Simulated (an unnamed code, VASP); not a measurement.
# In2GaP3: VASP beside the unnamed code

```
In Ga P
1.0
     3.95131    0.00000    0.00000
     0.00000    3.95131    0.00000
     0.00000    0.00000    9.82404
In Ga P
2 1 3
Direct
  0.00000 0.00000 0.50000
  0.50000 0.50000 0.00000
  0.00000 0.00000 0.00000
  0.00000 0.00000 0.22384
  0.00000 0.00000 0.77616
  0.50000 0.50000 0.50000
```

Alike in both runs: task relaxation of cell and atoms; functional PBE; k mesh 10 × 10 × 4; occupations gaussian, width 0.1 eV; no spin polarisation.

```csv
,VASP,unnamed code
version,VASP 6.6.1,unnamed code
potentials or method,"VASP PAW PBE potentials, release 64 (In_d, Ga_d, P)","scalar-relativistic, plane waves, PAW"
plane-wave cutoff (eV),600,420
valence electrons in the cell,54,54
```

The unnamed code gave:

* gap on the k mesh at the Fermi level, each at its own relaxed structure (eV): none
* relaxed volume (Å³/atom): 25.27
* relaxed length of the cell vector where the two differ most in proportion (Å): 9.846

**Question.** Estimate VASP's values.

**Answer.** gap on the k mesh at the Fermi level, each at its own relaxed structure (eV): none; relaxed volume (Å³/atom): 25.28; relaxed length of the cell vector where the two differ most in proportion (Å): 9.842.

A gap of «none» marks a metal or a gap that the smearing closes.

Time and hardware:

|  | VASP | unnamed code |
| --- | --- | --- |
| wall time | not given | 114 s |
| run on | 1 core | 1 thread |
| processor | Intel Xeon 6975P-C (Granite Rapids) | Arm Neoverse V1 |
| launch command | `mpirun -np 1 vasp_std > vasp.out` | `dft run input.yaml --threads 1 --pin off --max-ram 2560MiB --backend cpu --events-out ev --progress --plain --runs-dir out` |

Each run was timed once on a host shared with other jobs, which can slow it. The unnamed code's time covers its whole relaxation, of 5 steps. The unnamed code was a development build. These times show the scale of the cost.
